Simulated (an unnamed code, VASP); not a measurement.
**One calculation of TaS2, two programs**

```
S Ta
1.0
     3.26011    0.00000    0.00000
    -1.63005    2.82334    0.00000
     0.00000    0.00000   25.90000
S Ta
2 1
Direct
  0.66667 0.33333 0.29857
  0.66667 0.33333 0.42071
  0.33333 0.66667 0.35975
```

Alike in both runs: task single point; functional PBE; dispersion D3(BJ); k mesh 12 × 12 × 1; occupations gaussian, width 0.04 eV; no spin polarisation.

```csv
,VASP,unnamed code
version,VASP 6.6.1,unnamed code
potentials or method,"VASP PAW PBE potentials, release 64 (S, Ta_pv), cutoff 400 eV","scalar-relativistic, plane waves, PAW"
valence electrons in the cell,23,25
```

```tsv
	VASP	unnamed code	unnamed code less VASP
gap on the k mesh at the Fermi level (eV)	none	none	-
rms of the force components (eV/Å)	0.035	0.033	-0.0020
```

A gap of «none» marks a metal or a gap that the smearing closes. VASP's potentials hold 23 valence electrons a cell and the unnamed code's 25, so a difference there can come from the potentials and not from the codes.

Spin-orbit coupling is off throughout.

Run times:

|  | VASP | unnamed code |
| --- | --- | --- |
| wall time | not given | 3.6 s |
| run on | 1 core | 2 threads |
| processor | Intel Xeon Platinum 8375C (Ice Lake) | Intel Xeon Platinum 8488C (Sapphire Rapids) |
| launch command | `mpirun -np 1 vasp_std > vasp.out` | `dft run input.yaml --threads 2 --pin off --max-ram 5120MiB --backend cpu --events-out ev --progress --plain --runs-dir out` |

Each run was timed once on a shared host, so it is rough. A run may also have computed things that aren't shown. The unnamed code was a development build. These times show the scale of the cost.
